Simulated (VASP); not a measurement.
# CdS (Fm-3m) in VASP: a series of runs

Aim: see how the results for CdS move with the level of theory and the settings. Levels: HSE06, PBE-based screened hybrid with 75 % exact exchange. Tasks: single point.

All numbers are computed with VASP 6.6.1; they aren't measurements. Logs are shortened: lines on timing, memory, paths and dates and some standing lists are left out, and cuts for length are marked.

### 1 The cell of the first run

It takes space group Fm-3m (No. 225, cubic). The conventional cell has a = 5.454 Å, b = 5.454 Å, c = 5.454 Å, α = 90.00°, β = 90.00°, γ = 90.00°. Within 3.6 Å of Cd (site symmetry m-3m) lie 6 S at 2.73 Å. S (site symmetry m-3m) has 6 Cd at 2.73 Å within 3.6 Å.

### 2 Single point, HSE06

POSCAR

```
CdS
1.0
    0.0000000000      2.7267765442      2.7267765442
    2.7267765442      0.0000000000      2.7267765442
    2.7267765442      2.7267765442      0.0000000000
Cd S
1 1
Direct
    0.0000000000      0.0000000000      0.0000000000
    0.5000000000      0.5000000000      0.5000000000
```

INCAR.step1

```
SYSTEM = CdS
PREC     = Accurate       ! precision mode
ENCUT    = 520            ! plane-wave cutoff, eV
EDIFF    = 1E-5           ! SCF threshold, eV
ISMEAR   = 0              ! smearing method
SIGMA    = 0.01           ! smearing width, eV
LREAL    = .FALSE.        ! projectors in reciprocal space
LASPH    = .TRUE.         ! aspherical terms in the spheres
NELM     = 80             ! most SCF steps
ALGO     = Normal         ! electronic algorithm
ISIF     = 2              ! what is computed and relaxed
LWAVE    = .TRUE.         ! write WAVECAR
LCHARG   = .FALSE.        ! write CHGCAR
GGA      = PE             ! functional
NBANDS   = 16             ! bands
```

INCAR.step2

```
SYSTEM = CdS
PREC     = Accurate       ! precision mode
ENCUT    = 520            ! plane-wave cutoff, eV
EDIFF    = 1E-6           ! SCF threshold, eV
ISMEAR   = 0              ! smearing method
SIGMA    = 0.01           ! smearing width, eV
LREAL    = .FALSE.        ! projectors in reciprocal space
LASPH    = .TRUE.         ! aspherical terms in the spheres
NELM     = 80             ! most SCF steps
ALGO     = Normal         ! electronic algorithm
ISIF     = 2              ! what is computed and relaxed
LWAVE    = .FALSE.        ! write WAVECAR
LCHARG   = .FALSE.        ! write CHGCAR
GGA      = PE             ! functional
LHFCALC  = .TRUE.         ! exact exchange
HFSCREEN = 0.2079         ! screening, 1/A
PRECFOCK = Normal       
ISTART   = 1            
NBANDS   = 16             ! bands
```

KPOINTS

```
regular mesh
0
G
  4 4 4
  0 0 0
```

Potentials or basis: VASP PAW PBE potentials, release 64 (Cd, S).

The run is started by

```console
$ cat potpaw_PBE.64/Cd/POTCAR potpaw_PBE.64/S/POTCAR > POTCAR
$ cp INCAR.step1 INCAR
$ mpirun -np 1 vasp_std > vasp.out
$ cp INCAR.step2 INCAR
$ mpirun -np 1 vasp_std > vasp.out
```

OUTCAR:

```text
SYSTEM = CdS
   PREC = Accurate
   ENCUT = 520
   EDIFF = 1E-6
   ISMEAR = 0
   LREAL = .FALSE.
   LASPH = .TRUE.
   NELM = 80
   ISIF = 2
   GGA = PE
   LHFCALC = .TRUE.
   HFSCREEN = 0.2079
   PRECFOCK = Normal
   ISTART = 1

 ion  position               nearest neighbor table
   1  0.000  0.000  0.000-   2 2.73   2 2.73   2 2.73   2 2.73   2 2.73   2 2.73
   2  0.500  0.500  0.500-   1 2.73   1 2.73   1 2.73   1 2.73   1 2.73   1 2.73

  LATTYP: Found a face centered cubic cell.
 ALAT       =     5.4535530884

  Lattice vectors:

 A1 = (   0.0000000000,   2.7267765442,   2.7267765442)
 A2 = (   2.7267765442,   0.0000000000,   2.7267765442)
 A3 = (   2.7267765442,   2.7267765442,   0.0000000000)

Analysis of symmetry for initial positions (statically):
=====================================================================
 Subroutine PRICEL returns:
 Original cell was already a primitive cell.

 Routine SETGRP: Setting up the symmetry group for a
 face centered cubic supercell.

 Subroutine GETGRP returns: Found 48 space group operations
 (whereof 48 operations were pure point group operations)
 out of a pool of 48 trial point group operations.

The static configuration has the point symmetry O_h .

Analysis of symmetry for dynamics (positions and initial velocities):
=====================================================================
 Subroutine PRICEL returns:
 Original cell was already a primitive cell.

 Routine SETGRP: Setting up the symmetry group for a
 face centered cubic supercell.

 Subroutine GETGRP returns: Found 48 space group operations
 (whereof 48 operations were pure point group operations)
 out of a pool of 48 trial point group operations.

The dynamic configuration has the point symmetry O_h .

 Subroutine INISYM returns: Found 48 space group operations
 (whereof 48 operations are pure point group operations),
 and found     1 'primitive' translations

----------------------------------------------------------------------------------------

                                     Primitive cell

  volume of cell :      40.5489

  direct lattice vectors                    reciprocal lattice vectors
     0.000000000  2.726776544  2.726776544    -0.183366694  0.183366694  0.183366694
     2.726776544  0.000000000  2.726776544     0.183366694 -0.183366694  0.183366694
     2.726776544  2.726776544  0.000000000     0.183366694  0.183366694 -0.183366694

  length of vectors
     3.856244370  3.856244370  3.856244370     0.317600430  0.317600430  0.317600430

  position of ions in fractional coordinates (direct lattice)
     0.000000000  0.000000000  0.000000000
     0.500000000  0.500000000  0.500000000

  ion indices of the primitive-cell ions
   primitive index   ion index
                 1           1
                 2           2

----------------------------------------------------------------------------------------

 KPOINTS: regular mesh

Automatic generation of k-mesh.
 Grid dimensions read from file:
 generate k-points for:    4    4    4

 Generating k-lattice:

  Cartesian coordinates                     Fractional coordinates (reciprocal lattice)
    -0.045841673  0.045841673  0.045841673     0.250000000  0.000000000  0.000000000
     0.045841673 -0.045841673  0.045841673     0.000000000  0.250000000  0.000000000
     0.045841673  0.045841673 -0.045841673     0.000000000  0.000000000  0.250000000

  Length of vectors
     0.079400108  0.079400108  0.079400108

  Shift w.r.t. Gamma in fractional coordinates (k-lattice)
     0.000000000  0.000000000  0.000000000

 Subroutine IBZKPT returns following result:
 ===========================================

 Found      8 irreducible k-points:

 Following reciprocal coordinates:
            Coordinates               Weight
  0.000000  0.000000  0.000000      1.000000
  0.250000  0.000000  0.000000      8.000000
  0.500000  0.000000  0.000000      4.000000
  0.250000  0.250000  0.000000      6.000000
  0.500000  0.250000  0.000000     24.000000
 -0.250000  0.250000  0.000000     12.000000
  0.500000  0.500000  0.000000      3.000000
 -0.250000  0.500000  0.250000      6.000000
   k-points           NKPTS =      8   k-points in BZ     NKDIM =     64   number of bands    NBANDS=     16
   number of dos      NEDOS =    301   number of ions     NIONS =      2
   total plane-waves  NPLWV =  27000
   dimension x,y,z NGX =    30 NGY =   30 NGZ =   30
   dimension x,y,z NGXF=    60 NGYF=   60 NGZF=   60
   ions per type =               1   1
   NGX,Y,Z   is equivalent  to a cutoff of  12.93, 12.93, 12.93 a.u.
   NGXF,Y,Z  is equivalent  to a cutoff of  25.87, 25.87, 25.87 a.u.
 SYSTEM =  CdS
   PREC   = accura    normal or accurate (medium, high low for compatibility)
   ISTART =      1    job   : 0-new  1-cont  2-samecut
   ICHARG =      0    charge: 1-file 2-atom 10-const
   ISPIN  =      1    spin polarized calculation?
   LNONCOLLINEAR =      F non collinear calculations
   LSORBIT =      F    spin-orbit coupling
   LASPH  =      T    aspherical Exc in radial PAW
   ENCUT  =  520.0 eV  38.22 Ry    6.18 a.u.   7.17  7.17  7.17*2*pi/ulx,y,z
   NELM   =     80;   NELMIN=  2; NELMDL=  0     # of ELM steps
   EDIFF  = 0.1E-05   stopping-criterion for ELM
   LREAL  =      F    real-space projection
   EDIFFG = 0.1E-04   stopping-criterion for IOM
   NSW    =      0    number of steps for IOM
   IBRION =     -1    ionic relax: 0-MD 1-quasi-New 2-CG
   NFREE  =      0    steps in history (QN), initial steepest desc. (CG)
   ISIF   =      2    stress and relaxation
   ISYM   =      3    0-nonsym 1-usesym 2-fastsym
   POTIM  = 0.5000    time-step for ionic-motion
   TEBEG  =    0.0;   TEEND  =   0.0 temperature during run
   PSTRESS=    0.0 pullay stress
   NELECT =      18.0000    total number of electrons
   NUPDOWN=      -1.0000    fix difference up-down
   EMIN   =  10.00;   EMAX   =-10.00  energy-range for DOS
   EFERMI =   0.00;   METHOD = LEGACY
   ISMEAR =     0;   SIGMA  =   0.01  broadening in eV -4-tet -1-fermi 0-gaus
   EFERMI_NEDOS =   21; number of points for ismear=-14 and -15
   IALGO  =     38    algorithm
   IMIX   =      1    mixing-type and parameters
     AMIX     =   0.40;   BMIX     =  1.00
     AMIX_MAG =   1.60;   BMIX_MAG =  1.00
  volume/ion in A,a.u.               =      20.27       136.82
  Fermi-wavevector in a.u.,A,eV,Ry     =   1.248838  2.359962 21.219598  1.559596
  Thomas-Fermi vector in A             =   2.382906
   LORBIT       =      0    0 simple, 1 ext, 2 COOP (PROOUT), +10 PAW based schemes
   GGA     = PE    functional components
   LHFCALC =     T    Hartree Fock is set to
   PRECFOCK=normal    Normal, Fast or Accurate (Low or Medium for compatibility)
   ENCUT4O =  -1.0   cutoff for four orbital integrals eV
   NKREDX  =     1    reduce k-point grid by
   NKREDY  =     1    reduce k-point grid by
   NKREDZ  =     1    reduce k-point grid by
   AEXX    =    0.2500 exact exchange contribution
   HFSCREEN=    0.2079 screening length (either q_TF or 0.3 A-1)
   HFSCREENC=   0.2079 screening length for correlation (either q_TF or 0.3 A-1)
   ENCUTFOCK=  -1.0 apply spherical cutoff to Coloumb kernel
   IVDW    =     0    specifies the selected vdW correction
   LEPSILON=     F    determine dielectric tensor
   LRPA    =     F    only Hartree local field effects (RPA)
 non-spin polarized calculation
 Gauss-broadening in eV      SIGMA  =   0.01
  energy-cutoff  :      520.00
  volume of cell :       40.55
 maximum number of plane-waves:      1106
 NGX is ok and might be reduce to    30

 number of electron      18.0000003 magnetization

 Free energy of the ion-electron system (eV)
  ---------------------------------------------------
  ext. energy  EPLUGINS =         0.00000000
  ---------------------------------------------------
  free energy    TOTEN  =        -7.29038797 eV

  energy without entropy =       -7.29038797  energy(sigma->0) =       -7.29038797

 E-fermi :   2.4516     XC(G=0):  -8.6197

 val. band max:        2.3887483673   @ k =   0.5000   0.0000   0.0000
 cond. band min:       3.6085320066   @ k =   0.5000   0.5000   0.0000
 fundamental gap:      1.2197836393
 Fermi energy:         2.4515803334

 k-point     1 :       0.0000    0.0000    0.0000
  band No.  band energies     occupation
      1     -11.7087      2.00000
      2      -6.4950      2.00000
      3      -6.4950      2.00000
      4      -6.4686      2.00000
      5      -6.4686      2.00000
      6      -6.4686      2.00000
[... 8 lines left out ...]
     15      15.4224      0.00000
     16      15.4224      0.00000

 k-point     2 :       0.2500    0.0000    0.0000
  band No.  band energies     occupation
      1     -11.1576      2.00000
      2      -6.6504      2.00000
      3      -6.6504      2.00000
      4      -6.5323      2.00000
      5      -6.3699      2.00000
      6      -6.3699      2.00000
[... 8 lines left out ...]
     15      14.5255      0.00000
     16      14.6012      0.00000

 k-point     3 :       0.5000    0.0000    0.0000
  band No.  band energies     occupation
      1     -10.4362      2.00000
      2      -6.8004      2.00000
      3      -6.8004      2.00000
      4      -6.6929      2.00000
      5      -6.2654      2.00000
      6      -6.2654      2.00000
[... 8 lines left out ...]
     15      16.8766      0.00000
     16      16.8766      0.00000

 k-point     4 :       0.2500    0.2500    0.0000
  band No.  band energies     occupation
      1     -11.0983      2.00000
      2      -6.6054      2.00000
      3      -6.5463      2.00000
      4      -6.4410      2.00000
      5      -6.3549      2.00000
      6      -6.3549      2.00000
[... 8 lines left out ...]
     15      16.8294      0.00000
     16      18.7610      0.00000

 k-point     5 :       0.5000    0.2500    0.0000
  band No.  band energies     occupation
      1     -10.6096      2.00000
      2      -6.6003      2.00000
      3      -6.5711      2.00000
      4      -6.4171      2.00000
      5      -6.2404      2.00000
      6      -6.0972      2.00000
[... 8 lines left out ...]
     15      17.4991      0.00000
     16      18.9745      0.00000

 k-point     6 :      -0.2500    0.2500    0.0000
  band No.  band energies     occupation
      1     -10.6543      2.00000
      2      -6.7414      2.00000
      3      -6.6468      2.00000
      4      -6.4871      2.00000
      5      -6.3209      2.00000
      6      -6.1838      2.00000
[... 8 lines left out ...]
     15      17.6041      0.00000
     16      18.3615      0.00000

 k-point     7 :       0.5000    0.5000    0.0000
  band No.  band energies     occupation
      1     -10.7497      2.00000
      2      -6.6241      2.00000
      3      -6.3867      2.00000
      4      -6.1964      2.00000
      5      -6.1964      2.00000
      6      -5.3956      2.00000
[... 8 lines left out ...]
     15      18.4224      0.00000
     16      18.6327      0.00000

 k-point     8 :      -0.2500    0.5000    0.2500
  band No.  band energies     occupation
      1     -10.5721      2.00000
      2      -6.6329      2.00000
      3      -6.4598      2.00000
      4      -6.4598      2.00000
      5      -6.1963      2.00000
      6      -5.6109      2.00000
[... 8 lines left out ...]
     15      16.9746      0.00000
     16      18.6178      0.00000

------------------------ aborting loop because EDIFF is reached ----------------------------------------

  FORCE on cell =-STRESS in cart. coord.  units (eV):
  Direction    XX          YY          ZZ          XY          YZ          ZX
  --------------------------------------------------------------------------------------
  -------------------------------------------------------------------------------------
  Total        0.1892196      0.1892196      0.1892196     -0.0000000      0.0000000     -0.0000000
  in kB        7.4764966      7.4764966      7.4764966     -0.0000000      0.0000000     -0.0000000
  external PRESSURE =       7.4764966 kB  Pullay stress =       0.0000000 kB

 VOLUME and BASIS-vectors are now :
 -----------------------------------------------------------------------------
  energy-cutoff  :      520.00
  volume of cell :       40.55
      direct lattice vectors                 reciprocal lattice vectors
     0.000000000  2.726776544  2.726776544    -0.183366694  0.183366694  0.183366694
     2.726776544  0.000000000  2.726776544     0.183366694 -0.183366694  0.183366694
     2.726776544  2.726776544  0.000000000     0.183366694  0.183366694 -0.183366694

 POSITION                                       TOTAL-FORCE (eV/Angst)
 -----------------------------------------------------------------------------------
      0.00000      0.00000      0.00000        -0.000000      0.000000     -0.000000
      2.72678      2.72678      2.72678         0.000000     -0.000000      0.000000
 -----------------------------------------------------------------------------------
    total drift:                               -0.000005     -0.000005     -0.000006

  FREE ENERGIE OF THE ION-ELECTRON SYSTEM (eV)
  ---------------------------------------------------
  free  energy   TOTEN  =        -7.2903879690 eV

  energy  without entropy=       -7.2903879690  energy(sigma->0) =       -7.29038797
```

Wall time 4.4 min (1 thread of Intel Xeon Platinum 8488C (Sapphire Rapids), shared host); peak memory 0.27 GiB.

Results:

| Item | Value |
| --- | --- |
| Free energy | -7.2904 eV |
| Pressure | 0.7 GPa |
| Band gap on the k mesh | 1.22 eV (least direct gap 2.76 eV) |

Levels at points of the mesh, in eV from the valence-band top:
```
           k point  band 5  band 6  band 7  band 8  band 9  band 10  band 11  band 12  band 13  band 14
(0.00, 0.00, 0.00)   -8.86   -8.86   -0.76   -0.76   -0.76     2.00    10.36    10.36    10.36    12.37
(0.50, 0.00, 0.00)   -8.65   -8.65   -5.30    0.00    0.00     4.45     7.01     7.01     8.48    13.55
(0.50, 0.50, 0.00)   -8.59   -7.78   -4.64   -2.31   -2.31     1.22     6.92    11.38    12.91    12.91
```

Caveat: the k points lie up to 0.50 Å⁻¹ apart; the structure was generated, so it needn't be the stable form of CdS; the PAW data sets were made with another functional, which shifts forces and pressure a little.

### 3 Single point, PBE-based screened hybrid with 75 % exact exchange

POSCAR is that of step 2.

INCAR.step1

```
SYSTEM = CdS
PREC = Accurate
ENCUT = 520
EDIFF = 1E-5
ISMEAR = 0
SIGMA = 0.01
LREAL = .FALSE.
LASPH = .TRUE.
NELM = 100
ALGO = Normal
ISIF = 2
LWAVE = .TRUE.
NBANDS = 16
GGA = PE
```

INCAR.step2

```
SYSTEM = CdS
PREC = Accurate
ENCUT = 520
EDIFF = 1E-6
ISMEAR = 0
SIGMA = 0.01
LREAL = .FALSE.
LASPH = .TRUE.
NELM = 100
ALGO = Normal
ISIF = 2
LWAVE = .FALSE.
LCHARG = .TRUE.
GGA = PE
LHFCALC = .TRUE.
AEXX = 0.75
HFSCREEN = 0.5
PRECFOCK = Normal
LELF = .TRUE.
LVHAR = .TRUE.
NBANDS = 16
ISTART = 1
```

KPOINTS

```
Automatic mesh
0
G
  4 4 4
  0 0 0
```

Potentials or basis: VASP PAW PBE potentials, release 64 (Cd, S).

The run is started by

```console
$ cat potpaw_PBE.64/Cd/POTCAR potpaw_PBE.64/S/POTCAR > POTCAR
$ cp INCAR.step1 INCAR
$ mpirun -np 1 vasp_std > vasp.out
$ cp INCAR.step2 INCAR
$ mpirun -np 1 vasp_std > vasp.out
```

It took 4.9 min on 1 thread of Intel Xeon Platinum 8488C (Sapphire Rapids), shared host; peak memory 0.27 GiB.

It converged, with:

| Quantity | Value |
| --- | --- |
| Free energy | -8.6499 eV |
| Pressure | -0.2 GPa |
| Band gap on the k mesh | 1.96 eV (least direct gap 3.45 eV) |

Levels at points of the mesh, in eV from the valence-band top:
```csv
k point,band 6,band 7,band 8,band 9,band 10,band 11,band 12,band 13
"(0.00, 0.00, 0.00)",-10.47,-0.67,-0.67,-0.67,2.78,10.97,10.97,10.97
"(0.50, 0.00, 0.00)",-10.30,-5.38,0.00,0.00,5.02,7.70,7.70,9.62
"(0.50, 0.50, 0.00)",-9.30,-4.70,-2.30,-2.30,1.96,7.32,12.36,14.05
```

Caveat: the k points lie up to 0.50 Å⁻¹ apart; the structure was generated, so it needn't be the stable form of CdS; the PAW data sets were made with another functional, which shifts forces and pressure a little. A k mesh can miss the band edges.

### 4 Single point, HSE06

POSCAR is that of step 3.

INCAR.step1

```
PREC = Accurate ; ENCUT = 520
EDIFF = 1E-5 ; ISMEAR = 0
SIGMA = 0.01 ; LREAL = F
LASPH = T ; NELM = 60
ALGO = Normal ; ISIF = 2
LWAVE = T ; LCHARG = F
NBANDS = 16 ; GGA = PE
```

INCAR.step2

```
PREC = Accurate ; ENCUT = 520
EDIFF = 1E-7 ; ISMEAR = 0
SIGMA = 0.01 ; LREAL = F
LASPH = T ; NELM = 60
ALGO = Normal ; ISIF = 2
LWAVE = F ; LCHARG = F
GGA = PE ; LHFCALC = T
HFSCREEN = 0.2079 ; PRECFOCK = Normal
NBANDS = 16 ; ISTART = 1
```

KPOINTS

```
regular mesh
0
Gamma
  4 4 4
```

The run is started by

```console
$ cat potpaw_PBE.64/Cd/POTCAR potpaw_PBE.64/S/POTCAR > POTCAR
$ cp INCAR.step1 INCAR
$ mpirun -np 1 vasp_std > vasp.out
$ cp INCAR.step2 INCAR
$ mpirun -np 1 vasp_std > vasp.out
```

It took 5.3 min on 1 thread of Intel Xeon Platinum 8488C (Sapphire Rapids), shared host; peak memory 0.26 GiB.

It converged, with:

```yaml
Free_energy: -7.2904 eV
Pressure: 0.8 GPa
Band_gap_on_the_k_mesh: 1.22 eV (least direct gap 2.76 eV)
```

Levels at points of the mesh, in eV from the valence-band top:
| k point | band 7 | band 8 | band 9 | band 10 | band 11 | band 12 |
| --- | --- | --- | --- | --- | --- | --- |
| (0.00, 0.00, 0.00) | -0.76 | -0.76 | -0.76 | 2.00 | 10.36 | 10.36 |
| (0.50, 0.00, 0.00) | -5.30 | 0.00 | 0.00 | 4.44 | 7.01 | 7.01 |
| (0.50, 0.50, 0.00) | -4.64 | -2.31 | -2.31 | 1.22 | 6.92 | 11.38 |

Caveat: the k points lie up to 0.50 Å⁻¹ apart; the structure was generated, so it needn't be the stable form of CdS; the PAW data sets were made with another functional, which shifts forces and pressure a little. A k mesh can miss the band edges.
